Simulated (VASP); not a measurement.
The system is MoP3.

```
Mo P
1.0
     0.00000    3.36023    3.36023
     3.36023    0.00000    3.36023
     3.36023    3.36023    0.00000
Mo P
1 3
Direct
  0.00000 0.00000 0.00000
  0.50000 0.50000 0.50000
  0.25000 0.25000 0.25000
  0.75000 0.75000 0.75000
```

```yaml
Program: VASP 6.6.1
Task: relaxation of cell and atoms
Functional: PBE
Potentials_or_basis: VASP PAW PBE potentials, release 64 (Mo_sv, P)
Cutoff: 500 eV
k_mesh: 4 × 4 × 4
Occupations: gaussian, width 0.1 eV
Spin: no spin polarisation
```

At the start: pressure -24.8 GPa; volume 18.97 Å³/atom.

**Question.** How do energy, volume and symmetry change on relaxing?

**Answer.** Over 4 steps the energy falls by 559.9 meV/atom and the volume is 13.63 Å³/atom (-28.1 %); space group Fm-3m (No. 225, to 0.1 Å) before and after.

Step by step:
```
step  energy change (eV)  largest force (eV/Å)  pressure (GPa)  volume (Å³)
   1              0.0000                0.0000          -24.81        75.88
   2             -1.7037                0.0000           28.84        47.97
   3             -2.2394                0.0000           -0.66        54.91
   4             -2.2396                0.0000            0.46        54.53
```

Final structure:
```
Mo P
1.0
     0.00000    3.00983    3.00983
     3.00983    0.00000    3.00983
     3.00983    3.00983    0.00000
Mo P
1 3
Direct
  0.00000 0.00000 0.00000
  0.50000 0.50000 0.50000
  0.25000 0.25000 0.25000
  0.75000 0.75000 0.75000
```

Caveat: the k points lie up to 0.45 Å⁻¹ apart in the final cell, too coarse for converged energies and pressures of a metal; the volume moved by over 15 % at a fixed basis, so the end points are rough; an odd number of electrons without spin polarisation forces a metal; a magnetic or distorted state may lie lower.

Time and hardware: the PBE cell relaxation behind this (4 atoms in its input) took 58 s of wall time on one MPI rank of Intel Xeon 8481C. Launch command: `mpirun -np 1 vasp_std > vasp.out`. The host was shared with other jobs.
